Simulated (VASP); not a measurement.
# Te (Pm-3m) in VASP: further runs, part 2 of 2

VASP 6.6.1.

### 4 Single point, r2SCAN (31.14 Å³/atom)

This run uses another cell than the first one, of 31.14 Å³/atom.

Input file POSCAR:

```
Te
1.0
    3.1459890234      0.0000000000      0.0000000000
    0.0000000000      3.1459890234      0.0000000000
    0.0000000000      0.0000000000      3.1459890234
Te
1
Direct
    0.0000000000      0.0000000000      0.0000000000
```

Input file INCAR.step1:

```
PREC = Accurate
ENCUT = 520
ISMEAR = -1
SIGMA = 0.1
LREAL = False
LASPH = True
NELM = 80
NBANDS = 9
GGA = PE
ALGO = Normal
EDIFF = 1E-4
LWAVE = True
LCHARG = False
```

Input file INCAR.step2:

```
PREC = Accurate
ENCUT = 520
EDIFF = 1E-7
ISMEAR = -1
SIGMA = 0.1
LREAL = False
LASPH = True
NELM = 80
ALGO = Normal
ISIF = 2
LWAVE = False
LCHARG = False
METAGGA = R2SCAN
LMIXTAU = True
NBANDS = 9
ISTART = 1
```

Input file KPOINTS:

```
Automatic mesh
0
Gamma
  11 11 11
```

Potentials or basis: VASP PAW PBE potentials, release 64 (Te).

On the command line:

```bash
cat potpaw_PBE.64/Te/POTCAR > POTCAR
cp INCAR.step1 INCAR
mpirun -np 1 vasp_std > vasp.out
cp INCAR.step2 INCAR
mpirun -np 1 vasp_std > vasp.out
```

OUTCAR:

```text
PREC = Accurate
   ENCUT = 520
   EDIFF = 1E-7
   ISMEAR = -1
   LREAL = False
   LASPH = True
   NELM = 80
   ISIF = 2
   METAGGA = R2SCAN
   ISTART = 1

 ion  position               nearest neighbor table
   1  0.000  0.000  0.000-

  LATTYP: Found a simple cubic cell.
 ALAT       =     3.1459890234

  Lattice vectors:

 A1 = (   3.1459890234,   0.0000000000,   0.0000000000)
 A2 = (   0.0000000000,   3.1459890234,   0.0000000000)
 A3 = (   0.0000000000,   0.0000000000,   3.1459890234)

Analysis of symmetry for initial positions (statically):
=====================================================================
 Subroutine PRICEL returns:
 Original cell was already a primitive cell.

 Routine SETGRP: Setting up the symmetry group for a
 simple cubic supercell.

 Subroutine GETGRP returns: Found 48 space group operations
 (whereof 48 operations were pure point group operations)
 out of a pool of 48 trial point group operations.

The static configuration has the point symmetry O_h .

Analysis of symmetry for dynamics (positions and initial velocities):
=====================================================================
 Subroutine PRICEL returns:
 Original cell was already a primitive cell.

 Routine SETGRP: Setting up the symmetry group for a
 simple cubic supercell.

 Subroutine GETGRP returns: Found 48 space group operations
 (whereof 48 operations were pure point group operations)
 out of a pool of 48 trial point group operations.

The dynamic configuration has the point symmetry O_h .

 Subroutine INISYM returns: Found 48 space group operations
 (whereof 48 operations are pure point group operations),
 and found     1 'primitive' translations

----------------------------------------------------------------------------------------

                                     Primitive cell

[... 104 lines left out ...]
   EFERMI_NEDOS =   21; number of points for ismear=-14 and -15
   IALGO  =     38    algorithm
   IMIX   =      4    mixing-type and parameters
     AMIX     =   0.40;   BMIX     =  1.00
     AMIX_MAG =   1.60;   BMIX_MAG =  1.00
  volume/ion in A,a.u.               =      31.14       210.12
  Fermi-wavevector in a.u.,A,eV,Ry     =   0.945587  1.786900 12.165436  0.894134
  Thomas-Fermi vector in A             =   2.073503
   LORBIT       =      0    0 simple, 1 ext, 2 COOP (PROOUT), +10 PAW based schemes
   METAGGA = R2SCAN    functional components
   LHFCALC =     F    Hartree Fock is set to
   AEXX    =    0.0000 exact exchange contribution
   IVDW    =     0    specifies the selected vdW correction
   LEPSILON=     F    determine dielectric tensor
   LRPA    =     F    only Hartree local field effects (RPA)
 non-spin polarized calculation
  energy-cutoff  :      520.00
  volume of cell :       31.14
 maximum number of plane-waves:       855
 NGX is ok and might be reduce to    24

 number of electron       5.9999999 magnetization

 Free energy of the ion-electron system (eV)
  ---------------------------------------------------
  ext. energy  EPLUGINS =         0.00000000
  ---------------------------------------------------
  free energy    TOTEN  =       -25.33636546 eV

  energy without entropy =      -25.32073759  energy(sigma->0) =      -25.32855153

 E-fermi :   7.0127     XC(G=0):  -9.9692

 val. band max:        6.9072405062   @ k =   0.4545   0.1818   0.1818
 cond. band min:       7.0529215857   @ k =   0.3636   0.1818   0.1818
 fundamental gap:      0.1456810796
 Fermi energy:         7.0126837947

 k-point     1 :       0.0000    0.0000    0.0000
  band No.  band energies     occupation
      1      -7.6217      2.00000
      2       8.2994      0.00001
      3       8.2994      0.00001
      4       8.2994      0.00001
      5      13.2923      0.00000
      6      13.2923      0.00000
      7      14.4382      0.00000
      8      25.5957      0.00000
      9      25.5957      0.00000
[... 265 lines left out ...]
 k-point    24 :       0.2727    0.0909    0.0909
  band No.  band energies     occupation
      1      -6.4819      2.00000
      2       3.2731      2.00000
      3       7.9701      0.00014
      4       8.1663      0.00002
      5      15.6191      0.00000
      6      16.0140      0.00000
      7      18.5579      0.00000
      8      18.6196      0.00000
      9      21.4195      0.00000

 [... further k-points ...]
[... 5 lines left out ...]
  --------------------------------------------------------------------------------------
  -------------------------------------------------------------------------------------
  Total        0.4625500      0.4625500      0.4625500     -0.0000000     -0.0000000      0.0000000
  in kB       23.8011357     23.8011357     23.8011357     -0.0000000     -0.0000000      0.0000000
  external PRESSURE =      23.8011357 kB  Pullay stress =       0.0000000 kB

 VOLUME and BASIS-vectors are now :
 -----------------------------------------------------------------------------
  energy-cutoff  :      520.00
  volume of cell :       31.14
      direct lattice vectors                 reciprocal lattice vectors
     3.145989023  0.000000000  0.000000000     0.317865063  0.000000000  0.000000000
     0.000000000  3.145989023  0.000000000     0.000000000  0.317865063  0.000000000
     0.000000000  0.000000000  3.145989023     0.000000000  0.000000000  0.317865063

 POSITION                                       TOTAL-FORCE (eV/Angst)
 -----------------------------------------------------------------------------------
      0.00000      0.00000      0.00000         0.000000      0.000000      0.000000
 -----------------------------------------------------------------------------------
    total drift:                                0.000000      0.000000     -0.000000

  FREE ENERGIE OF THE ION-ELECTRON SYSTEM (eV)
  ---------------------------------------------------
  free  energy   TOTEN  =       -25.3363654598 eV

  energy  without entropy=      -25.3207375919  energy(sigma->0) =      -25.32855153
```

OUTCAR.step1:

```text
PREC = Accurate
   ENCUT = 520
   ISMEAR = -1
   LREAL = False
   LASPH = True
   NELM = 80
[... 503 lines left out ...]
 POSITION                                       TOTAL-FORCE (eV/Angst)
 -----------------------------------------------------------------------------------
      0.00000      0.00000      0.00000         0.000000      0.000000      0.000000
 -----------------------------------------------------------------------------------
    total drift:                                0.000000      0.000000      0.000000

  FREE ENERGIE OF THE ION-ELECTRON SYSTEM (eV)
  ---------------------------------------------------
  free  energy   TOTEN  =        -3.0970702063 eV

  energy  without entropy=       -3.0796518550  energy(sigma->0) =       -3.08836103
```

OSZICAR.step1:

```text
N       E                     dE             d eps       ncg     rms          rms(c)
DAV:   1     0.104123284049E+02    0.10412E+02   -0.23266E+03  1008   0.510E+02
DAV:   2    -0.279443629298E+01   -0.13207E+02   -0.12519E+02  1375   0.687E+01
DAV:   3    -0.309022829537E+01   -0.29579E+00   -0.29535E+00  1209   0.105E+01
DAV:   4    -0.309210350610E+01   -0.18752E-02   -0.18751E-02  1403   0.101E+00
DAV:   5    -0.309211529460E+01   -0.11788E-04   -0.11788E-04  1313   0.689E-02    0.811E+00
DAV:   6    -0.309501859617E+01   -0.29033E-02   -0.55070E-04  1290   0.180E-01    0.494E+00
DAV:   7    -0.309702003616E+01   -0.20014E-02   -0.13787E-03  1092   0.278E-01    0.692E-02
DAV:   8    -0.309707020625E+01   -0.50170E-04   -0.35011E-05  1152   0.386E-02
   1 F= -.30970702E+01 E0= -.30883610E+01  d E =-.174184E-01
```

Run time: 37 s. Hardware: 1 thread of AMD EPYC 7R13 (Zen 3), shared host; peak memory 0.12 GiB.

Results:

| Item | Value |
| --- | --- |
| Free energy | -25.3364 eV |
| Pressure | 2.4 GPa |
| Band gap on the k mesh | zero (bands 3 and 4 overlap by 6.09 eV) |

Caveat: the PAW data sets were made with another functional, which shifts forces and pressure a little; spin-orbit coupling is left out, which moves the levels of the heavy elements.

### 5 Single point, r2SCAN

This run uses another cell than the first one, of 32.43 Å³/atom.

Input file POSCAR:

```
Te
1.0
    3.1890901194      0.0000000000      0.0000000000
    0.0000000000      3.1890901194      0.0000000000
    0.0000000000      0.0000000000      3.1890901194
Te
1
Direct
    0.0000000000      0.0000000000      0.0000000000
```

Input file INCAR.step1:

```
  PREC = Accurate
  ENCUT = 520
  ISMEAR = -1
  SIGMA = 0.1
  LREAL = F
  LASPH = T
  NELM = 80
  NBANDS = 9
  GGA = PE
  ALGO = Normal
  EDIFF = 1E-4
  LWAVE = T
  LCHARG = F
```

Input file INCAR.step2:

```
  PREC = Accurate
  ENCUT = 520
  EDIFF = 1E-6
  ISMEAR = -1
  SIGMA = 0.1
  LREAL = F
  LASPH = T
  NELM = 80
  ALGO = Normal
  ISIF = 2
  LWAVE = F
  LCHARG = F
  METAGGA = R2SCAN
  LMIXTAU = T
  NBANDS = 9
  ISTART = 1
```

Input file KPOINTS:

```
Automatic mesh
0
Gamma
  10 10 10
```

Potentials or basis: VASP PAW PBE potentials, release 64 (Te).

On the command line:

```bash
cat potpaw_PBE.64/Te/POTCAR > POTCAR
cp INCAR.step1 INCAR
mpirun -np 1 vasp_std > vasp.out
cp INCAR.step2 INCAR
mpirun -np 1 vasp_std > vasp.out
```

OUTCAR:

```text
PREC = Accurate
   ENCUT = 520
   EDIFF = 1E-6
   ISMEAR = -1
   LREAL = F
   LASPH = T
   NELM = 80
   ISIF = 2
   METAGGA = R2SCAN
   ISTART = 1

 ion  position               nearest neighbor table
   1  0.000  0.000  0.000-

  LATTYP: Found a simple cubic cell.
 ALAT       =     3.1890901194

  Lattice vectors:

 A1 = (   3.1890901194,   0.0000000000,   0.0000000000)
 A2 = (   0.0000000000,   3.1890901194,   0.0000000000)
 A3 = (   0.0000000000,   0.0000000000,   3.1890901194)

Analysis of symmetry for initial positions (statically):
=====================================================================
 Subroutine PRICEL returns:
 Original cell was already a primitive cell.

 Routine SETGRP: Setting up the symmetry group for a
 simple cubic supercell.

 Subroutine GETGRP returns: Found 48 space group operations
 (whereof 48 operations were pure point group operations)
 out of a pool of 48 trial point group operations.

The static configuration has the point symmetry O_h .

Analysis of symmetry for dynamics (positions and initial velocities):
=====================================================================
 Subroutine PRICEL returns:
 Original cell was already a primitive cell.

 Routine SETGRP: Setting up the symmetry group for a
 simple cubic supercell.

 Subroutine GETGRP returns: Found 48 space group operations
 (whereof 48 operations were pure point group operations)
 out of a pool of 48 trial point group operations.

The dynamic configuration has the point symmetry O_h .

 Subroutine INISYM returns: Found 48 space group operations
 (whereof 48 operations are pure point group operations),
 and found     1 'primitive' translations

----------------------------------------------------------------------------------------

                                     Primitive cell

[... 103 lines left out ...]
   ISMEAR =    -1;   SIGMA  =   0.10  broadening in eV -4-tet -1-fermi 0-gaus
   EFERMI_NEDOS =   21; number of points for ismear=-14 and -15
   IALGO  =     38    algorithm
   IMIX   =      4    mixing-type and parameters
     AMIX     =   0.40;   BMIX     =  1.00
     AMIX_MAG =   1.60;   BMIX_MAG =  1.00
  volume/ion in A,a.u.               =      32.43       218.88
  Fermi-wavevector in a.u.,A,eV,Ry     =   0.932807  1.762750 11.838822  0.870129
  Thomas-Fermi vector in A             =   2.059443
   LORBIT       =      0    0 simple, 1 ext, 2 COOP (PROOUT), +10 PAW based schemes
   METAGGA = R2SCAN    functional components
   LHFCALC =     F    Hartree Fock is set to
   AEXX    =    0.0000 exact exchange contribution
   IVDW    =     0    specifies the selected vdW correction
   LEPSILON=     F    determine dielectric tensor
   LRPA    =     F    only Hartree local field effects (RPA)
 non-spin polarized calculation
  energy-cutoff  :      520.00
  volume of cell :       32.43
 maximum number of plane-waves:       912
 NGX is ok and might be reduce to    24

 number of electron       6.0000000 magnetization

 Free energy of the ion-electron system (eV)
  ---------------------------------------------------
  ext. energy  EPLUGINS =         0.00000000
  ---------------------------------------------------
  free energy    TOTEN  =       -25.34676596 eV

  energy without entropy =      -25.32798221  energy(sigma->0) =      -25.33737409

 E-fermi :   6.5093     XC(G=0):  -9.7854

 val. band max:        6.4655067960   @ k =   0.1000   0.1000   0.0000
 cond. band min:       6.5653715572   @ k =   0.5000   0.2000   0.2000
 fundamental gap:      0.0998647612
 Fermi energy:         6.5092990029

 k-point     1 :       0.0000    0.0000    0.0000
  band No.  band energies     occupation
      1      -7.8418      2.00000
      2       7.6912      0.00001
      3       7.6912      0.00001
      4       7.6912      0.00001
      5      12.7939      0.00000
      6      12.7939      0.00000
      7      13.6915      0.00000
      8      24.7392      0.00000
      9      24.7392      0.00000
[... 265 lines left out ...]
 k-point    24 :       0.3000    0.1000    0.1000
  band No.  band energies     occupation
      1      -6.5623      2.00000
      2       2.4269      2.00000
      3       7.3487      0.00045
      4       7.5394      0.00007
      5      15.3892      0.00000
      6      15.3926      0.00000
      7      17.3901      0.00000
      8      17.6418      0.00000
      9      21.2732      0.00000

 [... further k-points ...]
[... 5 lines left out ...]
  --------------------------------------------------------------------------------------
  -------------------------------------------------------------------------------------
  Total       -0.0065614     -0.0065614     -0.0065614      0.0000000     -0.0000000      0.0000000
  in kB       -0.3241202     -0.3241202     -0.3241202      0.0000000     -0.0000000      0.0000000
  external PRESSURE =      -0.3241202 kB  Pullay stress =       0.0000000 kB

 VOLUME and BASIS-vectors are now :
 -----------------------------------------------------------------------------
  energy-cutoff  :      520.00
  volume of cell :       32.43
      direct lattice vectors                 reciprocal lattice vectors
     3.189090119  0.000000000  0.000000000     0.313569063  0.000000000  0.000000000
     0.000000000  3.189090119  0.000000000     0.000000000  0.313569063  0.000000000
     0.000000000  0.000000000  3.189090119     0.000000000  0.000000000  0.313569063

 POSITION                                       TOTAL-FORCE (eV/Angst)
 -----------------------------------------------------------------------------------
      0.00000      0.00000      0.00000         0.000000      0.000000      0.000000
 -----------------------------------------------------------------------------------
    total drift:                                0.000000      0.000000      0.000000

  FREE ENERGIE OF THE ION-ELECTRON SYSTEM (eV)
  ---------------------------------------------------
  free  energy   TOTEN  =       -25.3467659632 eV

  energy  without entropy=      -25.3279822096  energy(sigma->0) =      -25.33737409
```

OSZICAR.step1:

```text
N       E                     dE             d eps       ncg     rms          rms(c)
DAV:   1     0.108432407762E+02    0.10843E+02   -0.22706E+03  1008   0.504E+02
DAV:   2    -0.271616792385E+01   -0.13559E+02   -0.12949E+02  1328   0.678E+01
DAV:   3    -0.310466743229E+01   -0.38850E+00   -0.38616E+00  1233   0.114E+01
DAV:   4    -0.310774184970E+01   -0.30744E-02   -0.30737E-02  1360   0.117E+00
DAV:   5    -0.310776243637E+01   -0.20587E-04   -0.20587E-04  1290   0.839E-02    0.747E+00
DAV:   6    -0.311078401742E+01   -0.30216E-02   -0.79727E-04  1267   0.194E-01    0.457E+00
DAV:   7    -0.311292147264E+01   -0.21375E-02   -0.19387E-03  1050   0.298E-01    0.924E-02
DAV:   8    -0.311296597626E+01   -0.44504E-04   -0.52557E-05  1178   0.459E-02
   1 F= -.31129660E+01 E0= -.31033357E+01  d E =-.192606E-01
```

Run time: 32 s. Hardware: 1 thread of AMD EPYC 7R13 (Zen 3), shared host; peak memory 0.12 GiB.

What came out:

| Property | Result |
| --- | --- |
| Free energy | -25.3468 eV |
| Pressure | 0.0 GPa |
| Band gap on the k mesh | zero (bands 3 and 4 overlap by 5.95 eV) |

Caveat: the PAW data sets were made with another functional, which shifts forces and pressure a little; spin-orbit coupling is left out, which moves the levels of the heavy elements.

### 6 Overview

| cell | k mesh | gap on the mesh (eV) | pressure (GPa) |
| --- | --- | --- | --- |
| a = 3.056 Å, 1 atom | 11 × 11 × 11 | none | 9.4 |
| a = 3.102 Å, 1 atom | 11 × 11 × 11 | none | 5.5 |
| a = 3.146 Å, 1 atom | 11 × 11 × 11 | none | 2.4 |
| a = 3.189 Å, 1 atom | 10 × 10 × 10 | none | 0.0 |

Alike in all rows: task single point; level r2SCAN; potentials or basis VASP PAW PBE potentials, release 64 (Te); no spin polarisation; cutoff (eV) 520; smearing fermi-dirac 0.1 eV.

Caveats: the PAW data sets were made with another functional, which shifts forces and pressure a little; spin-orbit coupling is left out, which moves the levels of the heavy elements; the cell stands under pressure (at least some runs).

Absolute energies hang on the potentials; compare differences alone.

The gap in the log of VASP goes by the Fermi energy; the results here count the filled bands.